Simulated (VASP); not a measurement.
# Ti3Ag4N4 (an interface model) in VASP: further runs

Ti3Ag4N4 (an interface model) is run at these levels: PBE; tasks: single point.

Program: VASP 6.6.1. These are calculated values, not measurements. Logs are shortened: lines on timing, memory, paths and dates and some standing lists are left out, and cuts for length are marked.

### Step 1. The cell of the first run

The cell holds layers of an interface, 11 atoms: a = 3.003 Å, b = 3.003 Å, c = 27.984 Å, α = 90.00°, β = 90.00°, γ = 120.00°.

### Step 2. Single point, PBE

The input, INCAR:

```
SYSTEM = Ti3Ag4N4
ALGO = Normal
DIPOL = 0.5 0.5 0.455
EDIFF = 1E-6
ENCUT = 520
GGA = PE
GGA_COMPAT = .False.
IDIPOL = 3
ISIF = 2
ISMEAR = 1
LASPH = .True.
LCHARG = .True.
LDIPOL = .True.
LELF = .True.
LREAL = .False.
LVACPOTAV = .True.
LVHAR = .True.
LWAVE = .False.
NBANDS = 61
NELM = 120
NELMDL = -8
PREC = Accurate
SIGMA = 0.1
```

The input, KPOINTS:

```
k-points
0
Gamma
  10 10 1
  0 0 0
```

The input, POSCAR:

```
Ti3Ag4N4
1.0
    3.0028735734      0.0000000291      0.0000000000
   -1.5014368119      2.6005647843      0.0000000000
    0.0000000000      0.0000000000     27.9838459386
N Ti Ag
4 3 4
Direct
    0.3333333333      0.6666666667      0.2144094137
    0.0000000000      0.0000000000      0.2968189246
    0.6666666667      0.3333333333      0.3807374079
    0.3333333333      0.6666666667      0.4634191821
    0.6666666667      0.3333333333      0.2418813054
    0.3333333333      0.6666666667      0.3370970474
    0.0000000000      0.0000000000      0.4300453939
    1.0000000000      0.0000000000      0.5371248154
    0.6666666667      0.3333333333      0.6193537886
    0.3333333333      0.6666666667      0.7021979027
    1.0000000000      0.0000000000      0.7851868301
```

Potentials or basis: VASP PAW PBE potentials, release 64 (N, Ti_sv, Ag).

Launch:

```sh
$ cat potpaw_PBE.64/N/POTCAR potpaw_PBE.64/Ti_sv/POTCAR potpaw_PBE.64/Ag/POTCAR > POTCAR
$ mpirun -np 1 vasp_std > vasp.out
```

OUTCAR:

```text
SYSTEM = Ti3Ag4N4
   EDIFF = 1E-6
   ENCUT = 520
   GGA = PE
   ISIF = 2
   ISMEAR = 1
   LASPH = .True.
   LREAL = .False.
   NELM = 120
   NELMDL = -8
   PREC = Accurate

 ion  position               nearest neighbor table
   1  0.333  0.667  0.214-   5 1.90   5 1.90   5 1.90
   2  0.000  0.000  0.297-   6 2.07   6 2.07   6 2.07   5 2.32   5 2.32   5 2.32
   3  0.667  0.333  0.381-   6 2.12   6 2.12   6 2.12   7 2.22   7 2.22   7 2.22
   4  0.333  0.667  0.463-   7 1.97   7 1.97   7 1.97
   5  0.667  0.333  0.242-   1 1.90   1 1.90   1 1.90   2 2.32   2 2.32   2 2.32
   6  0.333  0.667  0.337-   2 2.07   2 2.07   2 2.07   3 2.12   3 2.12   3 2.12
   7  0.000  0.000  0.430-   4 1.97   4 1.97   4 1.97   3 2.22   3 2.22   3 2.22   8 3.00
   8  0.000  0.000  0.537-   9 2.88   9 2.88   9 2.88   7 3.00
   9  0.667  0.333  0.619-   8 2.88   8 2.88   8 2.88  10 2.89  10 2.89  10 2.89
  10  0.333  0.667  0.702-   9 2.89   9 2.89   9 2.89  11 2.90  11 2.90  11 2.90
  11  0.000  0.000  0.785-  10 2.90  10 2.90  10 2.90

  LATTYP: Found a hexagonal cell.
 ALAT       =     3.0028735734
 C/A-ratio  =     9.3190223480

  Lattice vectors:

 A1 = (   3.0028735734,   0.0000000291,   0.0000000000)
 A2 = (  -1.5014368119,   2.6005647843,   0.0000000000)
 A3 = (   0.0000000000,   0.0000000000,  27.9838459386)

Analysis of symmetry for initial positions (statically):
=====================================================================
 Subroutine PRICEL returns:
 Original cell was already a primitive cell.

 Routine SETGRP: Setting up the symmetry group for a
 hexagonal supercell.

 Subroutine GETGRP returns: Found  6 space group operations
 (whereof  6 operations were pure point group operations)
 out of a pool of 24 trial point group operations.

The static configuration has the point symmetry C_3v.

Analysis of symmetry for dynamics (positions and initial velocities):
=====================================================================
 Subroutine PRICEL returns:
 Original cell was already a primitive cell.

 Routine SETGRP: Setting up the symmetry group for a
 hexagonal supercell.

 Subroutine GETGRP returns: Found  6 space group operations
 (whereof  6 operations were pure point group operations)
 out of a pool of 24 trial point group operations.

The dynamic configuration has the point symmetry C_3v.

 Subroutine INISYM returns: Found  6 space group operations
 (whereof  6 operations are pure point group operations),
 and found     1 'primitive' translations

----------------------------------------------------------------------------------------

                                     Primitive cell

  volume of cell :     218.5305

  direct lattice vectors                    reciprocal lattice vectors
     3.002873573  0.000000029  0.000000000     0.333014351  0.192265930  0.000000000
    -1.501436812  2.600564784  0.000000000    -0.000000004  0.384531853  0.000000000
     0.000000000  0.000000000 27.983845939     0.000000000  0.000000000  0.035734902

  length of vectors
     3.002873573  3.002873573 27.983845939     0.384531853  0.384531853  0.035734902

  position of ions in fractional coordinates (direct lattice)
     0.333333333  0.666666667  0.214409414
     0.000000000  0.000000000  0.296818925
     0.666666667  0.333333333  0.380737408
     0.333333333  0.666666667  0.463419182
     0.666666667  0.333333333  0.241881305
     0.333333333  0.666666667  0.337097047
     0.000000000  0.000000000  0.430045394
     0.000000000  0.000000000  0.537124815
     0.666666667  0.333333333  0.619353789
     0.333333333  0.666666667  0.702197903
     0.000000000  0.000000000  0.785186830

  ion indices of the primitive-cell ions
   primitive index   ion index
                 1           1
                 2           2
                 3           3
                 4           4
                 5           5
                 6           6
                 7           7
                 8           8
                 9           9
                10          10
                11          11

----------------------------------------------------------------------------------------

 KPOINTS: k-points

Automatic generation of k-mesh.
 Grid dimensions read from file:
 generate k-points for:   10   10    1

 Generating k-lattice:

  Cartesian coordinates                     Fractional coordinates (reciprocal lattice)
     0.033301435  0.019226593  0.000000000     0.100000000  0.000000000  0.000000000
    -0.000000000  0.038453185  0.000000000     0.000000000  0.100000000  0.000000000
     0.000000000  0.000000000  0.035734902     0.000000000  0.000000000  1.000000000

  Length of vectors
     0.038453185  0.038453185  0.035734902

  Shift w.r.t. Gamma in fractional coordinates (k-lattice)
     0.000000000  0.000000000  0.000000000

 Subroutine IBZKPT returns following result:
 ===========================================

 Found     14 irreducible k-points:

 Following reciprocal coordinates:
            Coordinates               Weight
  0.000000  0.000000  0.000000      1.000000
  0.100000  0.000000  0.000000      6.000000
  0.200000  0.000000  0.000000      6.000000
  0.300000  0.000000  0.000000      6.000000
  0.400000  0.000000  0.000000      6.000000
  0.500000  0.000000  0.000000      3.000000
  0.100000  0.100000  0.000000      6.000000
  0.200000  0.100000  0.000000     12.000000
  0.300000  0.100000  0.000000     12.000000
  0.400000  0.100000  0.000000     12.000000
  0.200000  0.200000  0.000000      6.000000
  0.300000  0.200000  0.000000     12.000000
  0.400000  0.200000  0.000000      6.000000
  0.300000  0.300000  0.000000      6.000000
   k-points           NKPTS =     14   k-points in BZ     NKDIM =     14   number of bands    NBANDS=     61
   number of dos      NEDOS =    301   number of ions     NIONS =     11
   total plane-waves  NPLWV = 120960
   dimension x,y,z NGX =    24 NGY =   24 NGZ =  210
   dimension x,y,z NGXF=    48 NGYF=   48 NGZF=  420
   ions per type =               4   3   4
   NGX,Y,Z   is equivalent  to a cutoff of  13.29, 13.29, 12.48 a.u.
   NGXF,Y,Z  is equivalent  to a cutoff of  26.57, 26.57, 24.95 a.u.
 SYSTEM =  Ti3Ag4N4
   PREC   = accura    normal or accurate (medium, high low for compatibility)
   ISTART =      0    job   : 0-new  1-cont  2-samecut
   ICHARG =      2    charge: 1-file 2-atom 10-const
   ISPIN  =      1    spin polarized calculation?
   LNONCOLLINEAR =      F non collinear calculations
   LSORBIT =      F    spin-orbit coupling
   LASPH  =      T    aspherical Exc in radial PAW
   ENCUT  =  520.0 eV  38.22 Ry    6.18 a.u.   5.58  5.58 52.03*2*pi/ulx,y,z
   NELM   =    120;   NELMIN=  2; NELMDL= -8     # of ELM steps
   EDIFF  = 0.1E-05   stopping-criterion for ELM
   LREAL  =      F    real-space projection
   EDIFFG = 0.1E-04   stopping-criterion for IOM
   NSW    =      0    number of steps for IOM
   IBRION =     -1    ionic relax: 0-MD 1-quasi-New 2-CG
   NFREE  =      0    steps in history (QN), initial steepest desc. (CG)
   ISIF   =      2    stress and relaxation
   ISYM   =      2    0-nonsym 1-usesym 2-fastsym
   POTIM  = 0.5000    time-step for ionic-motion
   TEBEG  =    0.0;   TEEND  =   0.0 temperature during run
   PSTRESS=    0.0 pullay stress
   NELECT =     100.0000    total number of electrons
   NUPDOWN=      -1.0000    fix difference up-down
   EMIN   =  10.00;   EMAX   =-10.00  energy-range for DOS
   EFERMI =   0.00;   METHOD = LEGACY
   ISMEAR =     1;   SIGMA  =   0.10  broadening in eV -4-tet -1-fermi 0-gaus
   EFERMI_NEDOS =   21; number of points for ismear=-14 and -15
   IALGO  =     38    algorithm
   IMIX   =      4    mixing-type and parameters
     AMIX     =   0.40;   BMIX     =  1.00
     AMIX_MAG =   1.60;   BMIX_MAG =  1.00
  volume/ion in A,a.u.               =      19.87       134.07
  Fermi-wavevector in a.u.,A,eV,Ry     =   1.261549  2.383982 21.653752  1.591506
  Thomas-Fermi vector in A             =   2.395002
   LORBIT       =      0    0 simple, 1 ext, 2 COOP (PROOUT), +10 PAW based schemes
   GGA     = PE    functional components
   LHFCALC =     F    Hartree Fock is set to
   AEXX    =    0.0000 exact exchange contribution
   IVDW    =     0    specifies the selected vdW correction
   LEPSILON=     F    determine dielectric tensor
   LRPA    =     F    only Hartree local field effects (RPA)
 non-spin polarized calculation
 Methfessel and Paxton  Order N= 1 SIGMA  =   0.10
  energy-cutoff  :      520.00
  volume of cell :      218.53
 maximum number of plane-waves:      5955
 NGX is ok and might be reduce to    24
   NGX = 11   NGY = 11   NGZ =105

 dipolmoment           0.000000      0.000000      0.115629 electrons x Angstroem

 number of electron     100.0000005 magnetization

 dipolmoment           0.000000      0.000000     -0.100876 electrons x Angstroem

 Free energy of the ion-electron system (eV)
  ---------------------------------------------------
  ext. energy  EPLUGINS =         0.00000000
  ---------------------------------------------------
  free energy    TOTEN  =       -76.29019622 eV

  energy without entropy =      -76.28681721  energy(sigma->0) =      -76.28906988

 E-fermi :   3.3957     XC(G=0):  -8.3517

 val. band max:        3.3272782613   @ k =   0.0000   0.0000   0.0000
 cond. band min:       3.4098827784   @ k =   0.4000   0.1000   0.0000
 fundamental gap:      0.0826045171
 Fermi energy:         3.3957342894

 k-point     1 :       0.0000    0.0000    0.0000
  band No.  band energies     occupation
      1     -54.6988      2.00000
      2     -54.2809      2.00000
      3     -53.6454      2.00000
      4     -31.0117      2.00000
      5     -30.7469      2.00000
      6     -30.7469      2.00000
[... 53 lines left out ...]
     60       5.5656      0.00000
     61       6.7927      0.00000

 k-point     2 :       0.1000    0.0000    0.0000
  band No.  band energies     occupation
      1     -54.6928      2.00000
      2     -54.2749      2.00000
      3     -53.6390      2.00000
      4     -30.9993      2.00000
      5     -30.7949      2.00000
      6     -30.7567      2.00000
[... 53 lines left out ...]
     60       5.6760      0.00000
     61       6.3777      0.00000

 k-point     3 :       0.2000    0.0000    0.0000
  band No.  band energies     occupation
      1     -54.6771      2.00000
      2     -54.2590      2.00000
      3     -53.6223      2.00000
      4     -30.9679      2.00000
      5     -30.9157      2.00000
      6     -30.7822      2.00000
[... 693 lines left out ...]
     60       6.2944      0.00000
     61       6.4347      0.00000

 k-point    14 :       0.3000    0.3000    0.0000
  band No.  band energies     occupation
      1     -54.6291      2.00000
      2     -54.2103      2.00000
      3     -53.5709      2.00000
      4     -31.1133      2.00000
      5     -31.0210      2.00000
      6     -30.8784      2.00000
[... 53 lines left out ...]
     60       7.1521      0.00000
     61       7.2418      0.00000

------------------------ aborting loop because EDIFF is reached ----------------------------------------

  FORCE on cell =-STRESS in cart. coord.  units (eV):
  Direction    XX          YY          ZZ          XY          YZ          ZX
  --------------------------------------------------------------------------------------
  -------------------------------------------------------------------------------------
  Total        0.9115729      0.9115729      0.0618136      0.0000000     -0.0000000      0.0000000
  in kB        6.6832829      6.6832829      0.4531924      0.0000000     -0.0000000      0.0000000
  external PRESSURE =       4.6065860 kB  Pullay stress =       0.0000000 kB

 VOLUME and BASIS-vectors are now :
 -----------------------------------------------------------------------------
  energy-cutoff  :      520.00
  volume of cell :      218.53
      direct lattice vectors                 reciprocal lattice vectors
     3.002873573  0.000000029  0.000000000     0.333014351  0.192265930  0.000000000
    -1.501436812  2.600564784  0.000000000    -0.000000004  0.384531853  0.000000000
     0.000000000  0.000000000 27.983845939     0.000000000  0.000000000  0.035734902

 POSITION                                       TOTAL-FORCE (eV/Angst)
 -----------------------------------------------------------------------------------
     -0.00000      1.73371      6.00000         0.000000      0.000000     -0.094249
      0.00000      0.00000      8.30614        -0.000000     -0.000000     -0.047451
      1.50144      0.86685     10.65450        -0.000000     -0.000000      0.007088
     -0.00000      1.73371     12.96825        -0.000000     -0.000000      0.004925
      1.50144      0.86685      6.76877         0.000000     -0.000000      0.068232
     -0.00000      1.73371      9.43327        -0.000000      0.000000      0.076528
      0.00000      0.00000     12.03432        -0.000000      0.000000     -0.019904
      0.00000      0.00000     15.03082         0.000000      0.000000     -0.000856
      1.50144      0.86685     17.33190         0.000000      0.000000      0.012387
     -0.00000      1.73371     19.65020         0.000000      0.000000      0.001141
      0.00000      0.00000     21.97255         0.000000     -0.000000     -0.007843
 -----------------------------------------------------------------------------------
    total drift:                                0.000000      0.000000     -0.002366

  FREE ENERGIE OF THE ION-ELECTRON SYSTEM (eV)
  ---------------------------------------------------
  free  energy   TOTEN  =       -76.2901962160 eV

  energy  without entropy=      -76.2868172077  energy(sigma->0) =      -76.28906988

 vacuum level on the upper side and lower side of the slab         7.616         9.979
```

Run time: 19 min. Hardware: 1 thread of Intel Xeon 8259CL, shared host; peak memory 0.43 GiB.

What came out:

* Free energy: -76.2902 eV
* Largest force: 0.094 eV/Å
* Band gap on the k mesh: zero (bands 50 and 51 overlap by 2.49 eV)

Forces on the atoms (eV/Å):
```
N    0.000  0.000 -0.094
N    0.000  0.000 -0.047
N    0.000  0.000  0.007
N    0.000  0.000  0.005
Ti   0.000  0.000  0.068
Ti   0.000  0.000  0.077
Ti   0.000  0.000 -0.020
Ag   0.000  0.000 -0.001
Ag   0.000  0.000  0.012
Ag   0.000  0.000  0.001
Ag   0.000  0.000 -0.008
```

Levels at points of the mesh, in eV from the Fermi level:
| k point | band 48 | band 49 | band 50 | band 51 | band 52 | band 53 |
| --- | --- | --- | --- | --- | --- | --- |
| (0.00, 0.00, 0.00) | -2.57 | -1.81 | -1.19 | -1.19 | -0.07 | 0.22 |
| (0.50, 0.00, 0.00) | -1.72 | -0.35 | 0.20 | 0.76 | 1.03 | 1.45 |

(Continued in part 2 of 2.)

The gap in the log of VASP goes by the Fermi energy; the results here count the filled bands.